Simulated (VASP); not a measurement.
Input of a VASP 6.6.1 run:

The input INCAR:

```
ALGO     = Normal         # electronic algorithm
EDIFF    = 1E-6           # SCF threshold, eV
ENCUT    = 400            # plane-wave cutoff, eV
GGA      = PE             # functional
GGA_COMPAT= F            
ISIF     = 2              # what is computed and relaxed
ISMEAR   = 0              # smearing method
LASPH    = T              # aspherical terms in the spheres
LCHARG   = F              # write CHGCAR
LREAL    = F              # projectors in reciprocal space
LWAVE    = F              # write WAVECAR
NBANDS   = 94             # bands
NELM     = 120            # most SCF steps
NELMDL   = -8           
PREC     = Accurate       # precision mode
SIGMA    = 0.1            # smearing width, eV
```

File KPOINTS:

```
k-points
0
Gamma
  6 6 1
```

The input POSCAR:

```
HPt16
1.0
    5.5493740200      0.0000000000      0.0000000000
    2.7746870100      4.8058988800      0.0000000000
    0.0000000000      0.0000000000     19.7965673700
Pt H
16 1
Direct
    0.0000000000      0.0000000000      0.3283397510
    0.5000000000      0.0000000000      0.3283397510
    0.0000000000      0.5000000000      0.3283397510
    0.5000000000      0.5000000000      0.3283397510
    0.1666666667      0.1666666667      0.4427799170
    0.6666666667      0.1666666667      0.4427799170
    0.1666666667      0.6666666667      0.4427799170
    0.6666666667      0.6666666667      0.4427799170
    0.8333333333      0.3333333333      0.5572200830
    0.3333333333      0.3333333333      0.5572200830
    0.8333333333      0.8333333333      0.5572200830
    0.3333333333      0.8333333333      0.5572200830
    0.0000000000      0.0000000000      0.6716602490
    0.5000000000      0.0000000000      0.6716602490
    0.0000000000      0.5000000000      0.6716602490
    0.5000000000      0.5000000000      0.6716602490
    0.1666666667      0.1666666667      0.7246997473
```

Potentials or basis: VASP PAW PBE potentials, release 64 (Pt, H).

The run is started by

```sh
$ cat potpaw_PBE.64/Pt/POTCAR potpaw_PBE.64/H/POTCAR > POTCAR
$ mpirun -np 1 vasp_std > vasp.out
```

(1) Predict the band gap on the k mesh.

(2) Estimate the largest force.

Answers

(1) zero (an odd number of electrons rules out a gap without spin polarisation).

(2) 0.820 eV/Å.

Caveat: there is no dipole correction, which matters where the two faces differ; spin-orbit coupling is left out, which moves the levels of the heavy elements.

Time and hardware: the PBE single point behind this (17 atoms in its input) took 19 min of wall time on one MPI rank of virtual AMD Turin. The host was shared with other jobs.
